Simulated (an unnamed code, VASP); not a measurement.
# One calculation of Cu, two programs

```
Cu
1.0
     0.00000    1.75882    1.75882
     1.75882    0.00000    1.75882
     1.75882    1.75882    0.00000
Cu
1
Direct
  0.00000 0.00000 0.00000
```

Alike in both runs: task single point; functional LDA; k mesh 15 × 15 × 15; occupations gaussian, width 0.6 eV; no spin polarisation.

```csv
,VASP,unnamed code
version,VASP 6.6.1,unnamed code
potentials or method,"VASP PAW LDA potentials, release 64 (Cu), cutoff 520 eV","plane waves (420 eV) with PAW, scalar-relativistic"
valence electrons in the cell,11,19
```

|  | VASP | unnamed code | unnamed code less VASP |
| --- | --- | --- | --- |
| pressure (GPa) | 1.2 | 0.3 | -0.84 |

LDA's correlation is that of Perdew and Zunger in VASP and of Perdew and Wang (1992) in the unnamed code. VASP's potentials hold 11 valence electrons a cell and the unnamed code's 19, so a difference there can come from the potentials and not from the codes.

Run times:

|  | VASP | unnamed code |
| --- | --- | --- |
| wall time | not given | 1.2 s |
| run on | 1 core | 2 threads |
| processor | Intel Xeon 6975P-C | Arm Neoverse N1 |
| launch command | `mpirun -np 1 vasp_std > vasp.out` | `dft run input.yaml --threads 2 --pin off --max-ram 5120MiB --backend cpu --events-out ev --progress --plain --runs-dir out` |

Each time is that of a single run on a shared host, so it is rough. A run may also have computed things that aren't shown. The unnamed code was a development build.
